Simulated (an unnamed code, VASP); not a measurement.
## GaN: VASP beside the unnamed code

```xyz
8
Lattice="-3.2184 0.0000 0.0000 -1.6092 -2.7872 0.0000 0.0000 0.0000 13.4861" Properties=species:S:1:pos:R:3 pbc="T T T"
Ga   -1.6092   -0.9291    1.6339
Ga   -1.6092   -0.9291    6.8769
Ga   -3.2184   -1.8582    9.4984
Ga   -3.2184   -1.8582    4.2554
N    -1.6092   -0.9291    8.8522
N    -1.6092   -0.9291    3.6091
N    -3.2184   -1.8582    0.9876
N    -3.2184   -1.8582    6.2307
```

Alike in both runs: task single point; functional PBE; k mesh 10 × 10 × 3; occupations gaussian, width 0.05 eV; no spin polarisation.

```csv
,VASP,unnamed code
version,VASP 6.6.1,unnamed code
potentials or method,"VASP PAW PBE potentials, release 64 (Ga_d, N), cutoff 520 eV","scalar-relativistic, plane waves, PAW"
valence electrons in the cell,72,72
```

|  | VASP | unnamed code | unnamed code less VASP |
| --- | --- | --- | --- |
| gap on the k mesh at the Fermi level (eV) | none | none | - |
| pressure (GPa) | -0.3 | -0.4 | -0.10 |
| traceless stress, the component that is largest in VASP (GPa) | 1.50 | 1.58 | +0.081 |
| rms of the force components (eV/Å) | 0.662 | 0.663 | +0.0013 |

Atom by atom the forces differ by 0.006 eV/Å (rms over components). A gap of «none» marks a metal or a gap that the smearing closes.

Run times:

|  | VASP | unnamed code |
| --- | --- | --- |
| wall time | not given | 14 s |
| run on | 1 core | 2 threads |
| processor | Intel Xeon 6975P-C (Granite Rapids) | Arm Neoverse V1 |
| launch command | `mpirun -np 1 vasp_std > vasp.out` | `dft run input.yaml --threads 2 --pin off --max-ram 5120MiB --backend cpu --events-out ev --progress --plain --runs-dir out` |

Each time is that of a single run on a shared host, so it is rough. A run may also have computed things that aren't shown. The unnamed code was a development build.
